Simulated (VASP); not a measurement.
Input of a VASP 6.6.1 run:

The input INCAR:

```
PREC = Accurate ; ENCUT = 520
EDIFF = 1E-6 ; ISMEAR = 0
SIGMA = 0.1 ; LREAL = F
LASPH = T ; NELM = 120
ALGO = Normal ; ISIF = 2
LWAVE = F ; LCHARG = F
LDIPOL = T ; IDIPOL = 3
DIPOL = 0.5 0.5 0.500 ; GGA = PE
NBANDS = 11 ; GGA_COMPAT = F
NELMDL = -8
```

Contents of KPOINTS:

```
regular mesh
0
Gamma
  21 21 1
```

Contents of POSCAR:

```
C
1.0
    2.5370000000      0.0000000000      0.0000000000
   -1.2685000000      2.1971064494      0.0000000000
    0.0000000000      0.0000000000     28.0000000000
C
2
Direct
    0.3333333333      0.6666666667      0.5127500000
    0.6666666667      0.3333333333      0.4872500000
```

Potentials or basis: VASP PAW PBE potentials, release 64 (C).

Run with:

```bash
$ cat potpaw_PBE.64/C/POTCAR > POTCAR
$ mpirun -np 1 vasp_std > vasp.out
```

(1) Estimate the band gap on the k mesh.

(2) Predict the largest force.

Answers

(1) zero (bands 4 and 5 overlap by 0.94 eV).

(2) 10.495 eV/Å.

Timing: the PBE single point behind this (2 atoms in its input) needed 2.6 min (wall time) on one MPI rank of Intel Xeon (Emerald Rapids). The host was shared with other jobs.
